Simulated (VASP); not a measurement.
Wanted: the native input for a VASP 6.6.1 run.

```yaml
Task: relaxation of cell and atoms
Functional: revPBE
Dispersion: D3(BJ)
Potentials_or_basis: VASP PAW PBE potentials, release 64 (Ti_sv, C)
Cutoff: 600 eV
k_mesh: 13 × 13 × 13
Occupations: fermi-dirac, width 0.1 eV
Spin: no spin polarisation
Dipole_correction: no
Further_INCAR_settings: ALGO = Normal; EDIFF = 1e-07; IBRION = 2; EDIFFG = -0.01; NSW = 80; ISIF = 3
```

The structure of TiC lies in POSCAR:

```
TiC
1.0
    0.0000000000      2.1593000000      2.1593000000
    2.1593000000      0.0000000000      2.1593000000
    2.1593000000      2.1593000000      0.0000000000
Ti C
1 1
Direct
    0.0000000000      0.0000000000      0.0000000000
    0.5000000000      0.5000000000      0.5000000000
```

One way to write it, as run:

INCAR

```
PREC     = Accurate       # precision mode
ENCUT    = 600            # plane-wave cutoff, eV
EDIFF    = 1E-7           # SCF threshold, eV
ISMEAR   = -1             # smearing method
SIGMA    = 0.1            # smearing width, eV
LREAL    = False          # projectors in reciprocal space
LASPH    = True           # aspherical terms in the spheres
NELM     = 120            # most SCF steps
ALGO     = Normal         # electronic algorithm
ISIF     = 3              # what is computed and relaxed
LWAVE    = False          # write WAVECAR
LCHARG   = False          # write CHGCAR
GGA      = RE             # functional
IVDW     = 12             # dispersion correction
IBRION   = 2              # ionic algorithm
NSW      = 80             # ionic steps
EDIFFG   = -0.01          # ionic threshold
GGA_COMPAT= False        
NELMIN   = 4
```

KPOINTS

```
Automatic mesh
0
Gamma
  13 13 13
```

Potentials or basis: VASP PAW PBE potentials, release 64 (Ti_sv, C).

The run is started by

```bash
$ cat potpaw_PBE.64/Ti_sv/POTCAR potpaw_PBE.64/C/POTCAR > POTCAR
$ mpirun -np 1 vasp_std > vasp.out
```

It gave:

The relaxed volume is 9.74 Å³/atom and the relaxed cell is a = 3.020 Å, b = 3.020 Å, c = 3.020 Å, α = 60.00°, β = 60.00°, γ = 60.00°. The space group after relaxing (to 0.1 Å) is Fm-3m (No. 225) and the energy gained by relaxing is 9.0 meV/atom. The ionic steps are 3, the pressure after relaxing is -0.1 GPa and the band gap on the k mesh is zero (bands 8 and 9 overlap by 1.11 eV). The dispersion energy per atom is -0.891 eV.

Caveat: the PAW data sets were made with another functional, which shifts forces and pressure a little.

Run time: 36 s on 1 thread of Intel Xeon 8481C, with other jobs on the host, peak memory 0.17 GiB.
